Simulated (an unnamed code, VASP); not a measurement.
## Two plane-wave programs on BeRe2

```
Be Re
1.0
     5.17761    0.00000    0.00000
     0.00000    5.17761    0.00000
     0.00000    0.00000    2.98431
Be Re
2 4
Cartesian
  0.0000 0.0000 0.0000
  2.5888 2.5888 1.4922
  1.5059 1.5059 0.0000
  1.0829 4.0947 1.4922
  3.6717 3.6717 0.0000
  4.0947 1.0829 1.4922
```

Alike in both runs: functional PBE; k mesh 4 × 4 × 6; occupations gaussian, width 0.1 eV; no spin polarisation.

The unnamed code relaxed the structure, and its values are those at the end. VASP's run is a single point on that final structure, the one shown.

|  | VASP | unnamed code |
| --- | --- | --- |
| version | VASP 6.6.1 | unnamed code |
| potentials or method | VASP PAW PBE potentials, release 64 (Be, Re) | scalar-relativistic, plane waves, PAW |
| plane-wave cutoff (eV) | 520 | 420 |
| valence electrons in the cell | 32 | 64 |

|  | VASP | unnamed code | unnamed code less VASP |
| --- | --- | --- | --- |
| gap on the k mesh at the Fermi level (eV) | none | none | - |
| pressure (GPa) | 0.1 | -0.1 | -0.22 |

A gap of «none» marks a metal or a gap that the smearing closes. VASP's potentials hold 32 valence electrons a cell and the unnamed code's 64, so a difference there can come from the potentials and not from the codes.

Neither program's run includes spin-orbit coupling.

Cost of the runs:

- unnamed code: 23 s of wall time on 1 thread of an Arm Neoverse V1, started by `dft run input.yaml --threads 1 --pin off --max-ram 2560MiB --backend cpu --events-out ev --progress --plain --runs-dir out`.

Each time is that of a single run on a host shared with other jobs, which can slow it. The unnamed code's time covers its whole relaxation, of 5 steps. The unnamed code was a development build.
